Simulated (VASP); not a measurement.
# Ag2O (Pn-3m) in VASP: single point with r2SCAN

Aim: the single point of Ag2O with r2SCAN.

All numbers are computed with VASP 6.6.1; they aren't measurements. Logs are shortened: lines on timing, memory, paths and dates and some standing lists are left out, and cuts for length are marked.

### Step 1. The cell of the first run

Symmetry: Pn-3m, No. 224, cubic system. Conventional cell: a = 4.756 Å, b = 4.756 Å, c = 4.756 Å, α = 90.00°, β = 90.00°, γ = 90.00°. Within 2.7 Å of Ag (site symmetry -3m) lie 2 O at 2.06 Å. Within 2.7 Å of O (site symmetry -43m) lie 4 Ag at 2.06 Å.

### Step 2. Single point, r2SCAN

POSCAR reads:

```
Ag2O
1.0
    4.7561179341      0.0000000000      0.0000000000
    0.0000000000      4.7561179341      0.0000000000
    0.0000000000      0.0000000000      4.7561179341
Ag O
4 2
Direct
    0.2500000000      0.2500000000      0.2500000000
    0.2500000000      0.7500000000      0.7500000000
    0.7500000000      0.7500000000      0.2500000000
    0.7500000000      0.2500000000      0.7500000000
    0.0000000000      0.0000000000      0.0000000000
    0.5000000000      0.5000000000      0.5000000000
```

INCAR.step1 reads:

```
SYSTEM = Ag2O
  PREC = Accurate
  ENCUT = 770
  ISMEAR = -1
  SIGMA = 0.02
  LREAL = .FALSE.
  LASPH = .TRUE.
  NELM = 120
  NBANDS = 53
  GGA = PE
  ALGO = Normal
  EDIFF = 1E-5
  LWAVE = .TRUE.
  LCHARG = .FALSE.
  GGA_COMPAT = .FALSE.
```

INCAR.step2 reads:

```
SYSTEM = Ag2O
  PREC = Accurate
  ENCUT = 770
  EDIFF = 1E-6
  ISMEAR = -1
  SIGMA = 0.02
  LREAL = .FALSE.
  LASPH = .TRUE.
  NELM = 120
  ALGO = Normal
  ISIF = 2
  LWAVE = .FALSE.
  LCHARG = .FALSE.
  METAGGA = R2SCAN
  LMIXTAU = .TRUE.
  NBANDS = 53
  ISTART = 1
  GGA_COMPAT = .FALSE.
```

KPOINTS reads:

```
regular mesh
0
G
  6 6 6
  0 0 0
```

Potentials or basis: VASP PAW PBE potentials, release 64 (Ag_sv_GW, O).

On the command line:

```console
> cat potpaw_PBE.64/Ag_sv_GW/POTCAR potpaw_PBE.64/O/POTCAR > POTCAR
> cp INCAR.step1 INCAR
> mpirun -np 1 vasp_std > vasp.out
> cp INCAR.step2 INCAR
> mpirun -np 1 vasp_std > vasp.out
```

OUTCAR:

```text
SYSTEM = Ag2O
   PREC = Accurate
   ENCUT = 770
   EDIFF = 1E-6
   ISMEAR = -1
   LREAL = .FALSE.
   LASPH = .TRUE.
   NELM = 120
   ISIF = 2
   METAGGA = R2SCAN
   ISTART = 1

 ion  position               nearest neighbor table
   1  0.250  0.250  0.250-   5 2.06   6 2.06
   2  0.250  0.750  0.750-   5 2.06   6 2.06
   3  0.750  0.750  0.250-   5 2.06   6 2.06
   4  0.750  0.250  0.750-   5 2.06   6 2.06
   5  0.000  0.000  0.000-   1 2.06   2 2.06   3 2.06   4 2.06
   6  0.500  0.500  0.500-   1 2.06   2 2.06   3 2.06   4 2.06

  LATTYP: Found a simple cubic cell.
 ALAT       =     4.7561179341

  Lattice vectors:

 A1 = (   4.7561179341,   0.0000000000,   0.0000000000)
 A2 = (   0.0000000000,   4.7561179341,   0.0000000000)
 A3 = (   0.0000000000,   0.0000000000,   4.7561179341)

Analysis of symmetry for initial positions (statically):
=====================================================================
 Subroutine PRICEL returns:
 Original cell was already a primitive cell.

 Routine SETGRP: Setting up the symmetry group for a
 simple cubic supercell.

 Subroutine GETGRP returns: Found 48 space group operations
 (whereof 24 operations were pure point group operations)
 out of a pool of 48 trial point group operations.

The static configuration has the point symmetry T_d .
 The point group associated with its full space group is O_h .

Analysis of symmetry for dynamics (positions and initial velocities):
=====================================================================
 Subroutine PRICEL returns:
 Original cell was already a primitive cell.

 Routine SETGRP: Setting up the symmetry group for a
 simple cubic supercell.

 Subroutine GETGRP returns: Found 48 space group operations
 (whereof 24 operations were pure point group operations)
 out of a pool of 48 trial point group operations.

The dynamic configuration has the point symmetry T_d .
 The point group associated with its full space group is O_h .

 Subroutine INISYM returns: Found 48 space group operations
 (whereof 24 operations are pure point group operations),
 and found     1 'primitive' translations

----------------------------------------------------------------------------------------

                                     Primitive cell

  volume of cell :     107.5865

  direct lattice vectors                    reciprocal lattice vectors
     4.756117934  0.000000000  0.000000000     0.210255510  0.000000000  0.000000000
     0.000000000  4.756117934  0.000000000     0.000000000  0.210255510  0.000000000
     0.000000000  0.000000000  4.756117934     0.000000000  0.000000000  0.210255510

  length of vectors
     4.756117934  4.756117934  4.756117934     0.210255510  0.210255510  0.210255510

  position of ions in fractional coordinates (direct lattice)
     0.250000000  0.250000000  0.250000000
     0.250000000  0.750000000  0.750000000
     0.750000000  0.750000000  0.250000000
     0.750000000  0.250000000  0.750000000
     0.000000000  0.000000000  0.000000000
     0.500000000  0.500000000  0.500000000

  ion indices of the primitive-cell ions
   primitive index   ion index
                 1           1
                 2           2
                 3           3
                 4           4
                 5           5
                 6           6

----------------------------------------------------------------------------------------

 KPOINTS: regular mesh

Automatic generation of k-mesh.
 Grid dimensions read from file:
 generate k-points for:    6    6    6

 Generating k-lattice:

  Cartesian coordinates                     Fractional coordinates (reciprocal lattice)
     0.035042585  0.000000000  0.000000000     0.166666667  0.000000000  0.000000000
     0.000000000  0.035042585  0.000000000     0.000000000  0.166666667  0.000000000
     0.000000000  0.000000000  0.035042585     0.000000000  0.000000000  0.166666667

  Length of vectors
     0.035042585  0.035042585  0.035042585

  Shift w.r.t. Gamma in fractional coordinates (k-lattice)
     0.000000000  0.000000000  0.000000000

 Subroutine IBZKPT returns following result:
 ===========================================

 Found     20 irreducible k-points:

 Following reciprocal coordinates:
            Coordinates               Weight
  0.000000  0.000000  0.000000      1.000000
  0.166667  0.000000  0.000000      6.000000
  0.333333  0.000000  0.000000      6.000000
  0.500000  0.000000  0.000000      3.000000
  0.166667  0.166667  0.000000     12.000000
  0.333333  0.166667  0.000000     24.000000
[... 12 lines left out ...]
  0.500000  0.500000  0.333333      6.000000
  0.500000  0.500000  0.500000      1.000000
   k-points           NKPTS =     20   k-points in BZ     NKDIM =     20   number of bands    NBANDS=     53
   number of dos      NEDOS =    301   number of ions     NIONS =      6
   total plane-waves  NPLWV = 110592
   dimension x,y,z NGX =    48 NGY =   48 NGZ =   48
   dimension x,y,z NGXF=    96 NGYF=   96 NGZF=   96
   ions per type =               4   2
   NGX,Y,Z   is equivalent  to a cutoff of  16.78, 16.78, 16.78 a.u.
   NGXF,Y,Z  is equivalent  to a cutoff of  33.56, 33.56, 33.56 a.u.
 SYSTEM =  Ag2O
   PREC   = accura    normal or accurate (medium, high low for compatibility)
   ISTART =      1    job   : 0-new  1-cont  2-samecut
   ICHARG =      0    charge: 1-file 2-atom 10-const
   ISPIN  =      1    spin polarized calculation?
   LNONCOLLINEAR =      F non collinear calculations
   LSORBIT =      F    spin-orbit coupling
   LASPH  =      T    aspherical Exc in radial PAW
   ENCUT  =  770.0 eV  56.59 Ry    7.52 a.u.  10.76 10.76 10.76*2*pi/ulx,y,z
   NELM   =    120;   NELMIN=  2; NELMDL=  0     # of ELM steps
   EDIFF  = 0.1E-05   stopping-criterion for ELM
   LREAL  =      F    real-space projection
   EDIFFG = 0.1E-04   stopping-criterion for IOM
   NSW    =      0    number of steps for IOM
   IBRION =     -1    ionic relax: 0-MD 1-quasi-New 2-CG
   NFREE  =      0    steps in history (QN), initial steepest desc. (CG)
   ISIF   =      2    stress and relaxation
   ISYM   =      2    0-nonsym 1-usesym 2-fastsym
   POTIM  = 0.5000    time-step for ionic-motion
   TEBEG  =    0.0;   TEEND  =   0.0 temperature during run
   PSTRESS=    0.0 pullay stress
   NELECT =      88.0000    total number of electrons
   NUPDOWN=      -1.0000    fix difference up-down
   EMIN   =  10.00;   EMAX   =-10.00  energy-range for DOS
   EFERMI =   0.00;   METHOD = LEGACY
   ISMEAR =    -1;   SIGMA  =   0.02  broadening in eV -4-tet -1-fermi 0-gaus
   EFERMI_NEDOS =   21; number of points for ismear=-14 and -15
   IALGO  =     38    algorithm
   IMIX   =      4    mixing-type and parameters
     AMIX     =   0.40;   BMIX     =  1.00
     AMIX_MAG =   1.60;   BMIX_MAG =  1.00
  volume/ion in A,a.u.               =      17.93       121.00
  Fermi-wavevector in a.u.,A,eV,Ry     =   1.531028  2.893223 31.892688  2.344046
  Thomas-Fermi vector in A             =   2.638429
   LORBIT       =      0    0 simple, 1 ext, 2 COOP (PROOUT), +10 PAW based schemes
   METAGGA = R2SCAN    functional components
   LHFCALC =     F    Hartree Fock is set to
   AEXX    =    0.0000 exact exchange contribution
   IVDW    =     0    specifies the selected vdW correction
   LEPSILON=     F    determine dielectric tensor
   LRPA    =     F    only Hartree local field effects (RPA)
 non-spin polarized calculation
  energy-cutoff  :      770.00
  volume of cell :      107.59
 maximum number of plane-waves:      5248
 NGX is ok and might be reduce to    48

 number of electron      87.9999974 magnetization

 Free energy of the ion-electron system (eV)
  ---------------------------------------------------
  ext. energy  EPLUGINS =         0.00000000
  ---------------------------------------------------
  free energy    TOTEN  =       -90.05504070 eV

  energy without entropy =      -90.05503063  energy(sigma->0) =      -90.05503566

 E-fermi :   3.5503     XC(G=0): -11.1557

 val. band max:        3.4153481099   @ k =   0.0000   0.0000   0.0000
 cond. band min:       3.6621057790   @ k =   0.0000   0.0000   0.0000
 fundamental gap:      0.2467576691
 Fermi energy:         3.5503406054

 k-point     1 :       0.0000    0.0000    0.0000
  band No.  band energies     occupation
      1     -90.0584      2.00000
      2     -90.0561      2.00000
      3     -90.0561      2.00000
      4     -90.0561      2.00000
      5     -52.7591      2.00000
      6     -52.7333      2.00000
[... 45 lines left out ...]
     52      12.5565      0.00000
     53      12.5675      0.00000

 k-point     2 :       0.1667    0.0000    0.0000
  band No.  band energies     occupation
      1     -90.0582      2.00000
      2     -90.0562      2.00000
      3     -90.0561      2.00000
      4     -90.0561      2.00000
      5     -52.7574      2.00000
      6     -52.7350      2.00000
[... 45 lines left out ...]
     52      12.1977      0.00000
     53      12.1977      0.00000

 k-point     3 :       0.3333    0.0000    0.0000
  band No.  band energies     occupation
      1     -90.0578      2.00000
      2     -90.0567      2.00000
      3     -90.0561      2.00000
      4     -90.0561      2.00000
      5     -52.7526      2.00000
      6     -52.7397      2.00000
[... 45 lines left out ...]
     52      11.6544      0.00000
     53      11.6544      0.00000
[... 841 lines left out ...]
 k-point    19 :       0.5000    0.5000    0.3333
  band No.  band energies     occupation
      1     -90.0568      2.00000
      2     -90.0566      2.00000
      3     -90.0566      2.00000
      4     -90.0566      2.00000
      5     -52.7582      2.00000
      6     -52.7352      2.00000
[... 45 lines left out ...]
     52      10.7316      0.00000
     53      16.0440      0.00000

 k-point    20 :       0.5000    0.5000    0.5000
  band No.  band energies     occupation
      1     -90.0568      2.00000
      2     -90.0566      2.00000
      3     -90.0566      2.00000
      4     -90.0566      2.00000
      5     -52.7601      2.00000
      6     -52.7335      2.00000
[... 45 lines left out ...]
     52       9.9954      0.00000
     53      16.8569      0.00000

------------------------ aborting loop because EDIFF is reached ----------------------------------------

  FORCE on cell =-STRESS in cart. coord.  units (eV):
  Direction    XX          YY          ZZ          XY          YZ          ZX
  --------------------------------------------------------------------------------------
  -------------------------------------------------------------------------------------
  Total       -0.1402288     -0.1402288     -0.1402288      0.0000000      0.0000000      0.0000000
  in kB       -2.0882864     -2.0882864     -2.0882864      0.0000000      0.0000000      0.0000000
  external PRESSURE =      -2.0882864 kB  Pullay stress =       0.0000000 kB

 VOLUME and BASIS-vectors are now :
 -----------------------------------------------------------------------------
  energy-cutoff  :      770.00
  volume of cell :      107.59
      direct lattice vectors                 reciprocal lattice vectors
     4.756117934  0.000000000  0.000000000     0.210255510  0.000000000  0.000000000
     0.000000000  4.756117934  0.000000000     0.000000000  0.210255510  0.000000000
     0.000000000  0.000000000  4.756117934     0.000000000  0.000000000  0.210255510

 POSITION                                       TOTAL-FORCE (eV/Angst)
 -----------------------------------------------------------------------------------
      1.18903      1.18903      1.18903         0.000000     -0.000000      0.000000
      1.18903      3.56709      3.56709        -0.000000      0.000000      0.000000
      3.56709      3.56709      1.18903         0.000000     -0.000000     -0.000000
      3.56709      1.18903      3.56709        -0.000000     -0.000000     -0.000000
      0.00000      0.00000      0.00000        -0.000000      0.000000     -0.000000
      2.37806      2.37806      2.37806        -0.000000      0.000000     -0.000000
 -----------------------------------------------------------------------------------
    total drift:                               -0.000000     -0.000000      0.000000

  FREE ENERGIE OF THE ION-ELECTRON SYSTEM (eV)
  ---------------------------------------------------
  free  energy   TOTEN  =       -90.0550406984 eV

  energy  without entropy=      -90.0550306276  energy(sigma->0) =      -90.05503566
```

It took 15 min on 1 thread of Intel Xeon Platinum 8259CL at 2.50GHz (Skylake/Cascade Lake), shared host; peak memory 0.46 GiB.

What came out:

```yaml
Free_energy: -90.0550 eV
Pressure: -0.2 GPa
Band_gap_on_the_k_mesh: 0.25 eV
```

Levels at points of the mesh, in eV from the valence-band top:
```csv
k point,band 42,band 43,band 44,band 45,band 46,band 47
"(0.00, 0.00, 0.00)",0.00,0.00,0.00,0.25,2.46,2.46
"(0.50, 0.00, 0.00)",-1.60,-0.46,-0.46,2.35,2.35,5.14
"(0.50, 0.50, 0.00)",-1.62,-0.81,-0.81,2.45,2.45,4.06
"(0.50, 0.50, 0.50)",-0.68,-0.68,-0.68,2.96,2.96,2.96
```

Caveat: semilocal functionals underestimate gaps, and a narrow one can read as zero; the PAW data sets were made with another functional, which shifts forces and pressure a little.
